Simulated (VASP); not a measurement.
# MgS (P6_3/mmc) in VASP: settings compared

MgS is run at these levels: PBEsol, r2SCAN; tasks: vibrations by perturbation theory, dielectric tensor.

Everything below comes from runs of VASP 6.6.1. Logs are shortened: lines on timing, memory, paths and dates and some standing lists are left out, and cuts for length are marked.

**1. The cell of the first run**

The structure is hexagonal, space group P6_3/mmc (No. 194). Conventional cell: a = 4.291 Å, b = 4.291 Å, c = 5.256 Å, α = 90.00°, β = 90.00°, γ = 120.00°. Within 3.3 Å of Mg (site symmetry -6m2) lie 5 S at 2.48 to 2.63 Å. Within 3.3 Å of S (site symmetry -6m2) lie 5 Mg at 2.48 to 2.63 Å.

**2. Vibrations by perturbation theory, PBEsol**

Contents of INCAR:

```
SYSTEM = MgS
ALGO = Normal
EDIFF = 1E-8
ENCUT = 520
GGA = PS
IBRION = 8
ISIF = 2
ISMEAR = 0
LASPH = .True.
LCHARG = .False.
LEPSILON = .True.
LREAL = .False.
LWAVE = .False.
NBANDS = 16
NELM = 60
NSW = 1
PREC = Accurate
SIGMA = 0.01
```

Contents of KPOINTS:

```
k-points
0
Gamma
  6 6 4
  0 0 0
```

Contents of POSCAR:

```
MgS
1.0
    4.2911050125      0.0000000000      0.0000000000
   -2.1455525062      3.7162059511      0.0000000000
    0.0000000000      0.0000000000      5.2557000703
Mg S
2 2
Direct
    0.3333333333      0.6666666667      0.2500000000
    0.6666666667      0.3333333333      0.7500000000
    0.6666666667      0.3333333333      0.2500000000
    0.3333333333      0.6666666667      0.7500000000
```

Potentials or basis: VASP PAW PBE potentials, release 64 (Mg, S).

Command:

```sh
$ cat potpaw_PBE.64/Mg/POTCAR potpaw_PBE.64/S/POTCAR > POTCAR
$ mpirun -np 1 vasp_std > vasp.out
```

OUTCAR:

```text
SYSTEM = MgS
   EDIFF = 1E-8
   ENCUT = 520
   GGA = PS
   IBRION = 8
   ISIF = 2
   ISMEAR = 0
   LASPH = .True.
   LEPSILON = .True.
   LREAL = .False.
   NELM = 60
   NSW = 1
   PREC = Accurate

 ion  position               nearest neighbor table
   1  0.333  0.667  0.250-   3 2.48   3 2.48   3 2.48   4 2.63   4 2.63   2 3.61   2 3.61   2 3.61
                             2 3.61   2 3.61   2 3.61
   2  0.667  0.333  0.750-   4 2.48   4 2.48   4 2.48   3 2.63   3 2.63   1 3.61   1 3.61   1 3.61
                             1 3.61   1 3.61   1 3.61
   3  0.667  0.333  0.250-   1 2.48   1 2.48   1 2.48   2 2.63   2 2.63
   4  0.333  0.667  0.750-   2 2.48   2 2.48   2 2.48   1 2.63   1 2.63

  LATTYP: Found a hexagonal cell.
 ALAT       =     4.2911050125
 C/A-ratio  =     1.2247894319

  Lattice vectors:

 A1 = (   4.2911050125,   0.0000000000,   0.0000000000)
 A2 = (  -2.1455525062,   3.7162059511,   0.0000000000)
 A3 = (   0.0000000000,   0.0000000000,   5.2557000703)

Analysis of symmetry for initial positions (statically):
=====================================================================
 Subroutine PRICEL returns:
 Original cell was already a primitive cell.

 Routine SETGRP: Setting up the symmetry group for a
 hexagonal supercell.

 Subroutine GETGRP returns: Found 24 space group operations
 (whereof 12 operations were pure point group operations)
 out of a pool of 24 trial point group operations.

The static configuration has the point symmetry D_3d.
 The point group associated with its full space group is D_6h.

Analysis of symmetry for dynamics (positions and initial velocities):
=====================================================================
 Subroutine PRICEL returns:
 Original cell was already a primitive cell.

 Routine SETGRP: Setting up the symmetry group for a
 hexagonal supercell.

 Subroutine GETGRP returns: Found 24 space group operations
 (whereof 12 operations were pure point group operations)
 out of a pool of 24 trial point group operations.

The dynamic configuration has the point symmetry D_3d.
 The point group associated with its full space group is D_6h.

 Subroutine INISYM returns: Found 24 space group operations
 (whereof 12 operations are pure point group operations),
 and found     1 'primitive' translations

----------------------------------------------------------------------------------------

                                     Primitive cell

  volume of cell :      83.8107

  direct lattice vectors                    reciprocal lattice vectors
     4.291105013  0.000000000  0.000000000     0.233040207  0.134545826  0.000000000
    -2.145552506  3.716205951  0.000000000     0.000000000  0.269091652  0.000000000
     0.000000000  0.000000000  5.255700070     0.000000000  0.000000000  0.190269609

  length of vectors
     4.291105013  4.291105012  5.255700070     0.269091652  0.269091652  0.190269609

  position of ions in fractional coordinates (direct lattice)
     0.333333333  0.666666667  0.250000000
     0.666666667  0.333333333  0.750000000
     0.666666667  0.333333333  0.250000000
[... 590 lines left out ...]
     0.00000  0.00044  0.00000
     0.00000 -0.00000 -0.00077

[... ionic steps 4 to 9 ...]

--------------------------------------- Ionic step       10  -------------------------------------------

------------------------ aborting loop because EDIFF is reached ----------------------------------------

[... ionic steps 11 to 11 ...]

--------------------------------------- Ionic step       12  -------------------------------------------

 Free energy of the ion-electron system (eV)
  ---------------------------------------------------
  ---------------------------------------------------
  free energy    TOTEN  =        -0.11956760 eV

  energy without entropy =       -0.11956760

------------------------ aborting loop because EDIFF is reached ----------------------------------------

 INTERNAL STRAIN TENSOR  FOR ION    3  DIRECTION 3   (eV/Angst):
 -----------------------------------------------------------------------------
    -0.00265 -0.00000  0.00000
    -0.00000 -0.00265 -0.00000
     0.00000 -0.00000  0.00566

 MACROSCOPIC STATIC DIELECTRIC TENSOR (including local field effects in DFT)
 ------------------------------------------------------
           4.252730     0.000000     0.000000
           0.000000     4.252730    -0.000000
           0.000000     0.000000     4.861764
 ------------------------------------------------------

 PIEZOELECTRIC TENSOR (including local field effects)  for field in x, y, z        (e  Angst)
          XX          YY          ZZ          XY          YZ          ZX
  --------------------------------------------------------------------------------
  x     0.00000     0.00000     0.00000     0.00000     0.00000     0.00000
  y     0.00000     0.00000     0.00000     0.00000     0.00000     0.00000
  z     0.00000     0.00000     0.00000     0.00000     0.00000     0.00000

 PIEZOELECTRIC TENSOR (including local field effects)  for field in x, y, z        (C/m^2)
          XX          YY          ZZ          XY          YZ          ZX
  --------------------------------------------------------------------------------
  x     0.00000     0.00000     0.00000     0.00000     0.00000     0.00000
  y     0.00000     0.00000     0.00000     0.00000     0.00000     0.00000
  z     0.00000     0.00000     0.00000     0.00000     0.00000     0.00000

 BORN EFFECTIVE CHARGES (including local field effects) (in |e|, cummulative output)
 ---------------------------------------------------------------------------------
 ion    1
    1     1.89901     0.00000     0.00000
    2     0.00000     1.89901     0.00000
    3    -0.00000     0.00000     2.38915
 ion    2
    1     1.89901     0.00000     0.00000
    2     0.00000     1.89901     0.00000
    3     0.00000     0.00000     2.38915
 ion    3
    1    -1.89901    -0.00000     0.00000
    2    -0.00000    -1.89901     0.00000
    3     0.00000    -0.00000    -2.38915
 ion    4
    1    -1.89901    -0.00000     0.00000
    2    -0.00000    -1.89901     0.00000
    3     0.00000    -0.00000    -2.38915

 INTERNAL STRAIN TENSOR FOR ION    4 for displacements in x,y,z  (eV/Angst):
          X           Y           Z          XY          YZ          ZX
  --------------------------------------------------------------------------------
  x    -0.00000     0.00000    -0.00000    -7.28643     0.00000     0.00000
  y    -7.28643     7.28643     0.00000     0.00000     0.00000     0.00000
  z     0.00000     0.00000     0.00000     0.00000     0.00000     0.00000

 SECOND DERIVATIVES (NOT SYMMETRIZED)
 ------------------------------------
               1X          1Y          1Z          2X          2Y          2Z          3X          3Y          3Z          4X          4Y          4Z
  1X    -5.651214   -0.000000    0.000000    0.145643    0.000000    0.000000    5.132656    0.000000    0.000000    0.372915    0.000000    0.000000
  1Y    -0.000000   -5.651214    0.000000    0.000000    0.145643    0.000000    0.000000    5.132656    0.000000    0.000000    0.372915    0.000000
  1Z    -0.000000    0.000000   -2.452604   -0.000000   -0.000000    0.677142    0.000000    0.000000   -0.251149    0.000000   -0.000000    2.026611
  2X     0.145643    0.000000    0.000000   -5.651214   -0.000000    0.000000    0.372915    0.000000    0.000000    5.132656    0.000000    0.000000
  2Y     0.000000    0.145643    0.000000   -0.000000   -5.651214    0.000000    0.000000    0.372915    0.000000    0.000000    5.132656    0.000000
  2Z    -0.000000   -0.000000    0.677142   -0.000000    0.000000   -2.452604    0.000000   -0.000000    2.026611    0.000000    0.000000   -0.251149
  3X     5.133091    0.000000    0.000000    0.372289    0.000000    0.000000   -6.312508   -0.000000    0.000000    0.807127    0.000000    0.000000
  3Y     0.000000    5.133091    0.000000    0.000000    0.372289    0.000000   -0.000000   -6.312508    0.000000    0.000000    0.807127    0.000000
  3Z     0.000000    0.000000   -0.236707    0.000000    0.000000    2.023607   -0.000000   -0.000000   -5.167656   -0.000000    0.000000    3.380756
  4X     0.372289    0.000000    0.000000    5.133091    0.000000    0.000000    0.807127    0.000000    0.000000   -6.312508   -0.000000    0.000000
  4Y     0.000000    0.372289    0.000000    0.000000    5.133091    0.000000    0.000000    0.807127    0.000000   -0.000000   -6.312508    0.000000
  4Z     0.000000    0.000000    2.023607    0.000000    0.000000   -0.236707   -0.000000    0.000000    3.380756   -0.000000   -0.000000   -5.167656

 Eigenvectors and eigenvalues of the dynamical matrix
 ----------------------------------------------------

   1 f  =    9.899487 THz    62.200309 2PiTHz  330.211329 cm-1    40.940968 meV
             X         Y         Z           dx          dy          dz
     -0.000000  2.477471  1.313925    -0.448619   -0.246584   -0.000000
      2.145553  1.238735  3.941775     0.448619    0.246584    0.000000
      2.145553  1.238735  1.313925     0.427471    0.234960   -0.000000
     -0.000000  2.477471  3.941775    -0.427471   -0.234960    0.000000
[... 71 lines left out ...]
  12 f/i=    0.008925 THz     0.056078 2PiTHz    0.297707 cm-1     0.036911 meV
             X         Y         Z           dx          dy          dz
     -0.000000  2.477471  1.313925    -0.000000   -0.000000    0.465155
      2.145553  1.238735  3.941775    -0.000000   -0.000000    0.465155
      2.145553  1.238735  1.313925    -0.000000   -0.000000    0.532570
     -0.000000  2.477471  3.941775    -0.000000   -0.000000    0.532570

--------------------------------------------------------------------------------------------------------

 MACROSCOPIC STATIC DIELECTRIC TENSOR IONIC CONTRIBUTION
 ------------------------------------------------------
           2.828506     0.000000     0.000000
           0.000000     2.828506     0.000000
           0.000000     0.000000    13.838026
 ------------------------------------------------------

 ELASTIC MODULI CONTR FROM IONIC RELAXATION (kBar)
 Direction    XX          YY          ZZ          XY          YZ          ZX
 --------------------------------------------------------------------------------
 XX        -288.0386    288.0386      0.0000     -0.0000      0.0000     -0.0000
 YY         288.0386   -288.0386     -0.0000     -0.0000      0.0000      0.0000
 ZZ           0.0000     -0.0000     -0.0000     -0.0000      0.0000      0.0000
 XY          -0.0000     -0.0000     -0.0000   -288.0386      0.0000     -0.0000
 YZ           0.0000      0.0000      0.0000      0.0000      0.0000      0.0000
 ZX          -0.0000      0.0000      0.0000     -0.0000      0.0000     -0.0000
 --------------------------------------------------------------------------------

 PIEZOELECTRIC TENSOR IONIC CONTR  for field in x, y, z        (C/m^2)
          XX          YY          ZZ          XY          YZ          ZX
  --------------------------------------------------------------------------------
  x     0.00000    -0.00000    -0.00000    -0.00000     0.00000     0.00000
  y     0.00000     0.00000     0.00000     0.00000     0.00000     0.00000
  z     0.00000    -0.00000    -0.00000     0.00000     0.00000     0.00000
```

Run time: 9.9 min. Hardware: 1 thread of Intel Xeon Platinum 8259CL at 2.50GHz (Skylake/Cascade Lake), shared host; peak memory 0.39 GiB.

Results:

```
Electronic dielectric tensor (diagonal)                 : 4.25, 4.25, 4.86
Born charges (mean of the diagonal)                     : Mg +2.06; S -2.06 e
Highest phonon frequency at Γ, LO-TO splitting left out : 330 cm⁻¹
```

Phonon frequencies in cm⁻¹ (negative: imaginary):
| q point | frequencies |
| --- | --- |
| (0.000, 0.000, 0.000) | 0 0 0 127 127 157 187 288 329 329 330 330 |

Electronic dielectric tensor:
```
4.25 0.00 0.00
0.00 4.25 0.00
0.00 0.00 4.86
```

Born effective charge tensors (e):
atom 1, Mg
```
1.90 0.00 0.00
0.00 1.90 0.00
0.00 0.00 2.39
```
atom 2, Mg
```
1.90 0.00 0.00
0.00 1.90 0.00
0.00 0.00 2.39
```
atom 3, S
```
-1.90  0.00  0.00
 0.00 -1.90  0.00
 0.00  0.00 -2.39
```
atom 4, S
```
-1.90  0.00  0.00
 0.00 -1.90  0.00
 0.00  0.00 -2.39
```

(Part 1 of 2 ends here.)
